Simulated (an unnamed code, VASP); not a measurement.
**In5GaAs6: VASP beside the unnamed code**

```
In Ga As
1.0
     4.08547    0.00000    0.00000
     0.00000    4.08547    0.00000
     0.00000    0.00000   17.33317
In Ga As
5 1 6
Direct
  0.00000 0.00000 0.66667
  0.50000 0.50000 0.83333
  0.00000 0.00000 0.00000
  0.50000 0.50000 0.16667
  0.00000 0.00000 0.33333
  0.50000 0.50000 0.50000
  0.50000 0.00000 0.91667
  0.00000 0.50000 0.08333
  0.50000 0.00000 0.25000
  0.00000 0.50000 0.41667
  0.50000 0.00000 0.58333
  0.00000 0.50000 0.75000
```

Alike in both runs: task single point; functional PBE; k mesh 4 × 4 × 1; occupations gaussian, width 0.1 eV; no spin polarisation.

```csv
,VASP,unnamed code
version,VASP 6.6.1,unnamed code
potentials or method,"VASP PAW PBE potentials, release 64 (In_d, Ga_d, As)","scalar-relativistic, plane waves, PAW"
plane-wave cutoff (eV),520,420
valence electrons in the cell,108,168
```

|  | VASP | unnamed code | unnamed code less VASP |
| --- | --- | --- | --- |
| gap on the k mesh at the Fermi level (eV) | 0.40 | 0.40 | -0.006 |
| least direct gap on the mesh (eV) | 0.40 | 0.40 | -0.006 |
| pressure (GPa) | 13.5 | 13.3 | -0.14 |
| traceless stress, the component that is largest in VASP (GPa) | -0.65 | -0.64 | +0.003 |
| rms of the force components (eV/Å) | 0.380 | 0.381 | +0.0007 |

Atom by atom the forces differ by 0.001 eV/Å (rms over components). VASP's potentials hold 108 valence electrons a cell and the unnamed code's 168, so a difference there can come from the potentials and not from the codes.

Time and hardware:

|  | VASP | unnamed code |
| --- | --- | --- |
| wall time | not given | 26 s |
| run on | 1 core | 1 thread |
| processor | Intel Xeon 8259CL | Intel Xeon at 2.5 GHz (Skylake/Cascade Lake) |
| launch command | `mpirun -np 1 vasp_std > vasp.out` | `dft run input.yaml --threads 1 --pin off --max-ram 2560MiB --backend cpu --events-out ev --progress --plain --runs-dir out` |

Each time is that of a single run on a shared host, so it is rough. A run may also have computed things that aren't shown. The unnamed code was a development build.
